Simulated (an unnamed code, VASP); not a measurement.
One calculation of Te2Mo, two programs

```
CELL_PARAMETERS angstrom
6.27836 0.00000 0.00754
0.00000 3.34895 0.00000
-0.04175 0.00000 36.14857
ATOMIC_POSITIONS crystal
Te 0.07731 0.75000 0.44344
Te 0.92269 0.25000 0.55656
Te 0.56752 0.25000 0.45920
Te 0.43248 0.75000 0.54080
Mo 0.81750 0.75000 0.50232
Mo 0.18250 0.25000 0.49768
```

Alike in both runs: functional LDA; k mesh 6 × 10 × 1; occupations gaussian, width 0.1 eV; no spin polarisation.

The unnamed code relaxed the structure, and its values are those at the end. VASP's run is a single point on that final structure, the one shown.

```csv
,VASP,unnamed code
version,VASP 6.6.1,unnamed code
potentials or method,"VASP PAW LDA potentials, release 64 (Te, Mo_sv)","scalar-relativistic, plane waves, PAW"
plane-wave cutoff (eV),520,420
valence electrons in the cell,52,92
```

```csv
,VASP,unnamed code,unnamed code less VASP
gap on the k mesh at the Fermi level (eV),none,none,-
rms of the force components (eV/Å),0.024,0.005,-0.0193
```

LDA's correlation is that of Perdew and Zunger in VASP and of Perdew and Wang (1992) in the unnamed code. A gap of «none» marks a metal or a gap that the smearing closes. VASP's potentials hold 52 valence electrons a cell and the unnamed code's 92, so a difference there can come from the potentials and not from the codes.

Spin-orbit coupling is off throughout.

Cost of the runs:

- unnamed code: 8.4 min of wall time on 1 thread of an Intel Xeon Platinum 8259CL (Skylake/Cascade Lake), started by `dft run input.yaml --threads 1 --pin off --max-ram 2560MiB --backend cpu --events-out ev --progress --plain --runs-dir out`.

Each run was timed once on a shared host, so it is rough. The unnamed code's time covers its whole relaxation, of 8 steps. The unnamed code was a development build. These times show the scale of the cost.
